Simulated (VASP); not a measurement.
W: single point with r2SCAN

W:

```xyz
1
Lattice="0.0000 2.1924 2.0300 2.1924 0.0000 2.0300 2.1924 2.1924 0.0000" Properties=species:S:1:pos:R:3 pbc="T T T"
W     0.0000    0.0000    0.0000
```

This cell differs from its parent crystal: strain +0.080 along x and y, +0.000 along z.

| Item | Value |
| --- | --- |
| Program | VASP 6.6.1 |
| Task | single point |
| Functional | r2SCAN |
| Potentials or basis | VASP PAW PBE potentials, release 64 (W_sv) |
| Cutoff | 520 eV |
| k mesh | 20 × 20 × 20 |
| Occupations | gaussian, width 0.15 eV |
| Spin | no spin polarisation |

```
Pressure               : -38.0 GPa
Band gap on the k mesh : zero (bands 7 and 8 overlap by 3.49 eV)
```

Stress tensor (GPa, compression positive):
```
-31.48   0.00   0.00
  0.00 -31.48   0.00
  0.00   0.00 -51.01
```

Levels at points of the mesh, in eV from the Fermi level:
| k point | band 4 | band 5 | band 6 | band 7 | band 8 | band 9 | band 10 | band 11 |
| --- | --- | --- | --- | --- | --- | --- | --- | --- |
| (0.00, 0.00, 0.00) | -39.26 | -8.71 | -0.88 | -0.88 | 0.11 | 1.40 | 2.65 | 13.04 |
| (0.50, 0.00, 0.00) | -39.32 | -5.15 | -1.21 | -0.09 | -0.07 | 3.71 | 4.19 | 8.27 |
| (0.50, 0.50, 0.00) | -39.59 | -4.59 | -3.97 | 3.03 | 3.91 | 4.44 | 4.44 | 9.88 |
| (0.50, 0.00, 0.50) | -39.45 | -4.81 | -3.88 | 1.60 | 3.93 | 4.07 | 4.77 | 10.07 |

Wall time 2.9 min on 1 thread of Intel(R) Xeon(R) 6975P-C (Granite Rapids), on a shared host, peak memory 0.27 GiB.

Caveat: the cell differs from its parent crystal (strain +0.080 along x and y, +0.000 along z); the stress differs along the axes, from -51 to -31 GPa; the PAW data sets were made with another functional, which shifts forces and pressure a little; spin-orbit coupling is left out, which moves the levels of the heavy elements.
